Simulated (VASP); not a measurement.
# RbBr (Fm-3m) in VASP: notebook

The runs below take RbBr through single point, with LDA.

Everything below comes from runs of VASP 6.6.1. Logs are shortened: lines on timing, memory, paths and dates and some standing lists are left out, and cuts for length are marked.

**1. The cell of the first run**

Symmetry: Fm-3m, No. 225, cubic system. The conventional cell has a = 6.714 Å, b = 6.714 Å, c = 6.714 Å, α = 90.00°, β = 90.00°, γ = 90.00°. Rb (site symmetry m-3m) has 6 Br at 3.36 Å within 4.4 Å. Within 4.4 Å of Br (site symmetry m-3m) lie 6 Rb at 3.36 Å.

**2. Single point, LDA**

Input file INCAR:

```
PREC     = Accurate       # precision mode
ENCUT    = 500            # plane-wave cutoff, eV
EDIFF    = 1E-6           # SCF threshold, eV
ISMEAR   = -1             # smearing method
SIGMA    = 0.05           # smearing width, eV
LREAL    = F              # projectors in reciprocal space
LASPH    = T              # aspherical terms in the spheres
NELM     = 120            # most SCF steps
ALGO     = Normal         # electronic algorithm
ISIF     = 2              # what is computed and relaxed
LWAVE    = F              # write WAVECAR
LCHARG   = F              # write CHGCAR
NBANDS   = 15             # bands
GGA_COMPAT= F
```

Input file KPOINTS:

```
Automatic mesh
0
Gamma
  7 7 7
```

Input file POSCAR:

```
RbBr
1.0
    0.0000000000      3.3570415946      3.3570415946
    3.3570415946      0.0000000000      3.3570415946
    3.3570415946      3.3570415946      0.0000000000
Rb Br
1 1
Direct
    0.0000000000      0.0000000000      0.0000000000
    0.5000000000      0.5000000000      0.5000000000
```

Potentials or basis: VASP PAW LDA potentials, release 64 (Rb_sv, Br).

Command:

```bash
> cat potpaw_LDA.64/Rb_sv/POTCAR potpaw_LDA.64/Br/POTCAR > POTCAR
> mpirun -np 1 vasp_std > vasp.out
```

OUTCAR:

```text
PREC = Accurate
   ENCUT = 500
   EDIFF = 1E-6
   ISMEAR = -1
   LREAL = F
   LASPH = T
   NELM = 120
   ISIF = 2

 ion  position               nearest neighbor table
   1  0.000  0.000  0.000-   2 3.36   2 3.36   2 3.36   2 3.36   2 3.36   2 3.36
   2  0.500  0.500  0.500-   1 3.36   1 3.36   1 3.36   1 3.36   1 3.36   1 3.36

  LATTYP: Found a face centered cubic cell.
 ALAT       =     6.7140831892

  Lattice vectors:

 A1 = (   0.0000000000,   3.3570415946,   3.3570415946)
 A2 = (   3.3570415946,   0.0000000000,   3.3570415946)
 A3 = (   3.3570415946,   3.3570415946,   0.0000000000)

Analysis of symmetry for initial positions (statically):
=====================================================================
 Subroutine PRICEL returns:
 Original cell was already a primitive cell.

 Routine SETGRP: Setting up the symmetry group for a
 face centered cubic supercell.

 Subroutine GETGRP returns: Found 48 space group operations
 (whereof 48 operations were pure point group operations)
 out of a pool of 48 trial point group operations.

The static configuration has the point symmetry O_h .

Analysis of symmetry for dynamics (positions and initial velocities):
=====================================================================
 Subroutine PRICEL returns:
 Original cell was already a primitive cell.

 Routine SETGRP: Setting up the symmetry group for a
 face centered cubic supercell.

 Subroutine GETGRP returns: Found 48 space group operations
 (whereof 48 operations were pure point group operations)
 out of a pool of 48 trial point group operations.

The dynamic configuration has the point symmetry O_h .

 Subroutine INISYM returns: Found 48 space group operations
 (whereof 48 operations are pure point group operations),
 and found     1 'primitive' translations

----------------------------------------------------------------------------------------

                                     Primitive cell

  volume of cell :      75.6659

  direct lattice vectors                    reciprocal lattice vectors
     0.000000000  3.357041595  3.357041595    -0.148940663  0.148940663  0.148940663
     3.357041595  0.000000000  3.357041595     0.148940663 -0.148940663  0.148940663
     3.357041595  3.357041595  0.000000000     0.148940663  0.148940663 -0.148940663

  length of vectors
     4.747573753  4.747573753  4.747573753     0.257972795  0.257972795  0.257972795

  position of ions in fractional coordinates (direct lattice)
     0.000000000  0.000000000  0.000000000
     0.500000000  0.500000000  0.500000000

  ion indices of the primitive-cell ions
   primitive index   ion index
                 1           1
                 2           2

----------------------------------------------------------------------------------------

 KPOINTS: Automatic mesh

Automatic generation of k-mesh.
 Grid dimensions read from file:
 generate k-points for:    7    7    7

 Generating k-lattice:

  Cartesian coordinates                     Fractional coordinates (reciprocal lattice)
    -0.021277238  0.021277238  0.021277238     0.142857143  0.000000000  0.000000000
     0.021277238 -0.021277238  0.021277238     0.000000000  0.142857143  0.000000000
     0.021277238  0.021277238 -0.021277238     0.000000000  0.000000000  0.142857143

  Length of vectors
     0.036853256  0.036853256  0.036853256

  Shift w.r.t. Gamma in fractional coordinates (k-lattice)
     0.000000000  0.000000000  0.000000000

 Subroutine IBZKPT returns following result:
 ===========================================

 Found     20 irreducible k-points:

 Following reciprocal coordinates:
            Coordinates               Weight
  0.000000  0.000000  0.000000      1.000000
  0.142857  0.000000  0.000000      8.000000
  0.285714  0.000000  0.000000      8.000000
  0.428571  0.000000  0.000000      8.000000
  0.142857  0.142857  0.000000      6.000000
  0.285714  0.142857  0.000000     24.000000
[... 12 lines left out ...]
 -0.428571  0.428571  0.142857     24.000000
 -0.285714  0.428571  0.142857     24.000000
   k-points           NKPTS =     20   k-points in BZ     NKDIM =     20   number of bands    NBANDS=     15
   number of dos      NEDOS =    301   number of ions     NIONS =      2
   total plane-waves  NPLWV =  46656
   dimension x,y,z NGX =    36 NGY =   36 NGZ =   36
   dimension x,y,z NGXF=    72 NGYF=   72 NGZF=   72
   ions per type =               1   1
   NGX,Y,Z   is equivalent  to a cutoff of  12.61, 12.61, 12.61 a.u.
   NGXF,Y,Z  is equivalent  to a cutoff of  25.21, 25.21, 25.21 a.u.
 SYSTEM =  unknown system
   PREC   = accura    normal or accurate (medium, high low for compatibility)
   ISTART =      0    job   : 0-new  1-cont  2-samecut
   ICHARG =      2    charge: 1-file 2-atom 10-const
   ISPIN  =      1    spin polarized calculation?
   LNONCOLLINEAR =      F non collinear calculations
   LSORBIT =      F    spin-orbit coupling
   LASPH  =      T    aspherical Exc in radial PAW
   ENCUT  =  500.0 eV  36.75 Ry    6.06 a.u.   8.66  8.66  8.66*2*pi/ulx,y,z
   NELM   =    120;   NELMIN=  2; NELMDL= -5     # of ELM steps
   EDIFF  = 0.1E-05   stopping-criterion for ELM
   LREAL  =      F    real-space projection
   EDIFFG = 0.1E-04   stopping-criterion for IOM
   NSW    =      0    number of steps for IOM
   IBRION =     -1    ionic relax: 0-MD 1-quasi-New 2-CG
   NFREE  =      0    steps in history (QN), initial steepest desc. (CG)
   ISIF   =      2    stress and relaxation
   ISYM   =      2    0-nonsym 1-usesym 2-fastsym
   POTIM  = 0.5000    time-step for ionic-motion
   TEBEG  =    0.0;   TEEND  =   0.0 temperature during run
   PSTRESS=    0.0 pullay stress
   NELECT =      16.0000    total number of electrons
   NUPDOWN=      -1.0000    fix difference up-down
   EMIN   =  10.00;   EMAX   =-10.00  energy-range for DOS
   EFERMI =   0.00;   METHOD = LEGACY
   ISMEAR =    -1;   SIGMA  =   0.05  broadening in eV -4-tet -1-fermi 0-gaus
   EFERMI_NEDOS =   21; number of points for ismear=-14 and -15
   IALGO  =     38    algorithm
   IMIX   =      4    mixing-type and parameters
     AMIX     =   0.40;   BMIX     =  1.00
     AMIX_MAG =   1.60;   BMIX_MAG =  1.00
  volume/ion in A,a.u.               =      37.83       255.31
  Fermi-wavevector in a.u.,A,eV,Ry     =   0.975322  1.843092 12.942588  0.951253
  Thomas-Fermi vector in A             =   2.105852
   LORBIT       =      0    0 simple, 1 ext, 2 COOP (PROOUT), +10 PAW based schemes
   GGA     = CA    functional components
   LHFCALC =     F    Hartree Fock is set to
   AEXX    =    0.0000 exact exchange contribution
   IVDW    =     0    specifies the selected vdW correction
   LEPSILON=     F    determine dielectric tensor
   LRPA    =     F    only Hartree local field effects (RPA)
 non-spin polarized calculation
  energy-cutoff  :      500.00
  volume of cell :       75.67
 maximum number of plane-waves:      1940
   NGX = 17   NGY = 17   NGZ = 17

 number of electron      16.0000002 magnetization

 Free energy of the ion-electron system (eV)
  ---------------------------------------------------
  ext. energy  EPLUGINS =         0.00000000
  ---------------------------------------------------
  free energy    TOTEN  =        -6.71769961 eV

  energy without entropy =       -6.71769961  energy(sigma->0) =       -6.71769961

 E-fermi :  -0.6040     XC(G=0):  -7.9851

 val. band max:       -1.7034167914   @ k =   0.0000   0.0000   0.0000
 cond. band min:       2.4104344911   @ k =   0.0000   0.0000   0.0000
 fundamental gap:      4.1138512825
 Fermi energy:        -0.6039687615

 k-point     1 :       0.0000    0.0000    0.0000
  band No.  band energies     occupation
      1     -25.8548      2.00000
      2     -13.9804      2.00000
      3     -10.0040      2.00000
      4     -10.0040      2.00000
      5     -10.0040      2.00000
      6      -1.7034      2.00000
      7      -1.7034      2.00000
      8      -1.7034      2.00000
      9       2.4104      0.00000
     10       5.3305      0.00000
     11       5.3305      0.00000
     12       5.3305      0.00000
     13       6.3256      0.00000
     14       6.3256      0.00000
     15       8.9807      0.00000

 k-point     2 :       0.1429    0.0000    0.0000
  band No.  band energies     occupation
      1     -25.8521      2.00000
      2     -13.9918      2.00000
      3     -10.0057      2.00000
      4     -10.0057      2.00000
      5      -9.9922      2.00000
      6      -1.9911      2.00000
      7      -1.7931      2.00000
      8      -1.7931      2.00000
      9       2.9497      0.00000
     10       5.2028      0.00000
     11       5.5912      0.00000
     12       5.5912      0.00000
     13       6.6638      0.00000
     14       6.6638      0.00000
     15       9.8066      0.00000

 k-point     3 :       0.2857    0.0000    0.0000
  band No.  band energies     occupation
      1     -25.8461      2.00000
      2     -14.0170      2.00000
      3     -10.0097      2.00000
      4     -10.0097      2.00000
      5      -9.9659      2.00000
      6      -2.5013      2.00000
      7      -1.9815      2.00000
      8      -1.9815      2.00000
      9       4.0690      0.00000
     10       5.2676      0.00000
     11       6.3328      0.00000
     12       6.3328      0.00000
     13       7.5519      0.00000
     14       7.5519      0.00000
     15      10.4625      0.00000

 k-point     4 :       0.4286    0.0000    0.0000
  band No.  band energies     occupation
      1     -25.8413      2.00000
      2     -14.0370      2.00000
      3     -10.0127      2.00000
      4     -10.0127      2.00000
      5      -9.9450      2.00000
      6      -2.8332      2.00000
      7      -2.1214      2.00000
      8      -2.1214      2.00000
      9       4.8184      0.00000
     10       5.7961      0.00000
     11       7.3998      0.00000
     12       7.3998      0.00000
     13       8.4170      0.00000
     14       8.4170      0.00000
     15       9.4410      0.00000
[... 235 lines left out ...]
 k-point    18 :      -0.4286    0.2857    0.1429
  band No.  band energies     occupation
      1     -25.8386      2.00000
      2     -13.9883      2.00000
      3     -10.1169      2.00000
      4     -10.0885      2.00000
      5      -9.9814      2.00000
      6      -2.5441      2.00000
      7      -2.1192      2.00000
      8      -2.0442      2.00000
      9       4.9079      0.00000
     10       5.4110      0.00000
     11       6.8550      0.00000
     12       7.5172      0.00000
     13       8.0871      0.00000
     14       8.8019      0.00000
     15       9.4377      0.00000

 k-point    19 :      -0.4286    0.4286    0.1429
  band No.  band energies     occupation
      1     -25.8372      2.00000
      2     -13.9487      2.00000
      3     -10.1948      2.00000
      4     -10.1266      2.00000
      5     -10.0241      2.00000
      6      -2.2854      2.00000
      7      -2.0853      2.00000
      8      -1.9594      2.00000
      9       4.1444      0.00000
     10       5.6427      0.00000
     11       6.6699      0.00000
     12       7.6215      0.00000
     13       8.0511      0.00000
     14       8.9220      0.00000
     15       9.5103      0.00000

 k-point    20 :      -0.2857    0.4286    0.1429
  band No.  band energies     occupation
      1     -25.8368      2.00000
      2     -13.9591      2.00000
      3     -10.1907      2.00000
      4     -10.1354      2.00000
      5      -9.9866      2.00000
      6      -2.3415      2.00000
      7      -2.1119      2.00000
      8      -2.0607      2.00000
      9       4.8158      0.00000
     10       5.5636      0.00000
     11       6.6061      0.00000
     12       6.9734      0.00000
     13       8.7099      0.00000
     14       8.9806      0.00000
     15       9.8407      0.00000

------------------------ aborting loop because EDIFF is reached ----------------------------------------

  FORCE on cell =-STRESS in cart. coord.  units (eV):
  Direction    XX          YY          ZZ          XY          YZ          ZX
  --------------------------------------------------------------------------------------
  -------------------------------------------------------------------------------------
  Total       -0.1427962     -0.1427962     -0.1427962      0.0000000      0.0000000      0.0000000
  in kB       -3.0236189     -3.0236189     -3.0236189      0.0000000      0.0000000      0.0000000
  external PRESSURE =      -3.0236189 kB  Pullay stress =       0.0000000 kB

 VOLUME and BASIS-vectors are now :
 -----------------------------------------------------------------------------
  energy-cutoff  :      500.00
  volume of cell :       75.67
      direct lattice vectors                 reciprocal lattice vectors
     0.000000000  3.357041595  3.357041595    -0.148940663  0.148940663  0.148940663
     3.357041595  0.000000000  3.357041595     0.148940663 -0.148940663  0.148940663
     3.357041595  3.357041595  0.000000000     0.148940663  0.148940663 -0.148940663

 POSITION                                       TOTAL-FORCE (eV/Angst)
 -----------------------------------------------------------------------------------
      0.00000      0.00000      0.00000        -0.000000     -0.000000     -0.000000
      3.35704      3.35704      3.35704         0.000000      0.000000      0.000000
 -----------------------------------------------------------------------------------
    total drift:                                0.000000      0.000000      0.000000

  FREE ENERGIE OF THE ION-ELECTRON SYSTEM (eV)
  ---------------------------------------------------
  free  energy   TOTEN  =        -6.7176996134 eV

  energy  without entropy=       -6.7176996134  energy(sigma->0) =       -6.71769961
```

Wall time 15 s (1 thread of Intel Xeon Platinum 8375C at 2.90GHz (Ice Lake), shared host); peak memory 0.18 GiB.

What came out:

```
Free energy            : -6.7177 eV
Pressure               : -0.3 GPa
Band gap on the k mesh : 4.11 eV
```

**3. Single point, LDA**

This run uses another cell than the first one, of 41.05 Å³/atom.

Input file INCAR:

```
ALGO = Normal
EDIFF = 1E-6
ENCUT = 500
GGA_COMPAT = F
ISIF = 2
ISMEAR = -1
LASPH = T
LCHARG = F
LREAL = F
LWAVE = F
NBANDS = 15
NELM = 120
PREC = Accurate
SIGMA = 0.05
```

Input file KPOINTS:

```
k-points
0
Gamma
  7 7 7
```

Input file POSCAR:

```
RbBr
1.0
    0.0000000000      3.4496960257      3.4496960257
    3.4496960257      0.0000000000      3.4496960257
    3.4496960257      3.4496960257      0.0000000000
Rb Br
1 1
Direct
    0.0000000000      0.0000000000      0.0000000000
    0.5000000000      0.5000000000      0.5000000000
```

Potentials or basis: VASP PAW LDA potentials, release 64 (Rb_sv, Br).

Command:

```bash
> cat potpaw_LDA.64/Rb_sv/POTCAR potpaw_LDA.64/Br/POTCAR > POTCAR
> mpirun -np 1 vasp_std > vasp.out
```

OUTCAR:

```text
EDIFF = 1E-6
   ENCUT = 500
   ISIF = 2
   ISMEAR = -1
   LASPH = T
   LREAL = F
   NELM = 120
   PREC = Accurate

 ion  position               nearest neighbor table
   1  0.000  0.000  0.000-   2 3.45   2 3.45   2 3.45   2 3.45   2 3.45   2 3.45
   2  0.500  0.500  0.500-   1 3.45   1 3.45   1 3.45   1 3.45   1 3.45   1 3.45

  LATTYP: Found a face centered cubic cell.
 ALAT       =     6.8993920514

  Lattice vectors:

[... 538 lines left out ...]

------------------------ aborting loop because EDIFF is reached ----------------------------------------

  FORCE on cell =-STRESS in cart. coord.  units (eV):
  Direction    XX          YY          ZZ          XY          YZ          ZX
  --------------------------------------------------------------------------------------
  -------------------------------------------------------------------------------------
  Total       -0.7269258     -0.7269258     -0.7269258      0.0000000     -0.0000000      0.0000000
  in kB      -14.1849628    -14.1849628    -14.1849628      0.0000000     -0.0000000      0.0000000
  external PRESSURE =     -14.1849628 kB  Pullay stress =       0.0000000 kB

 VOLUME and BASIS-vectors are now :
 -----------------------------------------------------------------------------
  energy-cutoff  :      500.00
  volume of cell :       82.11
      direct lattice vectors                 reciprocal lattice vectors
     0.000000000  3.449696026  3.449696026    -0.144940307  0.144940307  0.144940307
     3.449696026  0.000000000  3.449696026     0.144940307 -0.144940307  0.144940307
     3.449696026  3.449696026  0.000000000     0.144940307  0.144940307 -0.144940307

 POSITION                                       TOTAL-FORCE (eV/Angst)
 -----------------------------------------------------------------------------------
      0.00000      0.00000      0.00000        -0.000000      0.000000      0.000000
      3.44970      3.44970      3.44970         0.000000     -0.000000     -0.000000
 -----------------------------------------------------------------------------------
    total drift:                                0.000000      0.000000      0.000000

  FREE ENERGIE OF THE ION-ELECTRON SYSTEM (eV)
  ---------------------------------------------------
  free  energy   TOTEN  =        -6.6813376770 eV

  energy  without entropy=       -6.6813376770  energy(sigma->0) =       -6.68133768
```

Wall time 36 s (1 thread of Intel Xeon Platinum 8375C at 2.90GHz (Ice Lake), shared host); peak memory 0.17 GiB.

What came out:

| Quantity | Value |
| --- | --- |
| Free energy | -6.6813 eV |
| Pressure | -1.4 GPa |
| Band gap on the k mesh | 3.91 eV |

Levels at points of the mesh, in eV from the valence-band top:
| k point | band 4 | band 5 | band 6 | band 7 | band 8 | band 9 | band 10 | band 11 | band 12 | band 13 |
| --- | --- | --- | --- | --- | --- | --- | --- | --- | --- | --- |
| (0.00, 0.00, 0.00) | -8.45 | -8.45 | 0.00 | 0.00 | 0.00 | 3.91 | 7.02 | 7.02 | 7.02 | 7.95 |

Caveat: an odd mesh through Γ misses points on the zone boundary, where band edges can lie.
